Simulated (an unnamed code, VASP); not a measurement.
**Two plane-wave programs on SnO**

```xyz
2
Lattice="3.1065 0.0000 0.0000 0.0000 3.1065 0.0000 0.0000 0.0000 3.1065" Properties=species:S:1:pos:R:3 pbc="T T T"
Sn    0.0000    0.0000    0.0000
O     1.5533    1.5533    1.5533
```

Alike in both runs: functional PBE; dispersion D3(BJ); k mesh 4 × 4 × 4; occupations gaussian, width 0.1 eV; no spin polarisation.

The unnamed code relaxed the structure, and its values are those at the end. VASP's run is a single point on that final structure, the one shown.

```csv
,VASP,unnamed code
version,VASP 6.6.1,unnamed code
potentials or method,"VASP PAW PBE potentials, release 64 (Sn_d, O), cutoff 600 eV","scalar-relativistic, plane waves, PAW"
valence electrons in the cell,20,20
```

The unnamed code gave:

| Item | Value |
| --- | --- |
| gap on the k mesh at the Fermi level (eV) | 0.49 |
| least direct gap on the mesh (eV) | 1.20 |
| pressure (GPa) | 0.0 |

Question: Which values does VASP return?

Answer: gap on the k mesh at the Fermi level (eV): 0.48; least direct gap on the mesh (eV): 1.20; pressure (GPa): -0.1.

The unnamed code's warnings: dispersion switch in reach.

The k mesh is coarse, so the values compare programs but aren't converged.

How long it took:

- unnamed code: 16 s of wall time on 2 threads of an AMD EPYC (Zen 3), started by `dft run input.yaml --threads 2 --pin off --max-ram 5120MiB --backend cpu --events-out ev --progress --plain --runs-dir out`.

Each run was timed once on a host shared with other jobs, which can slow it. The unnamed code's time covers its whole relaxation, of 13 steps. The unnamed code was a development build.
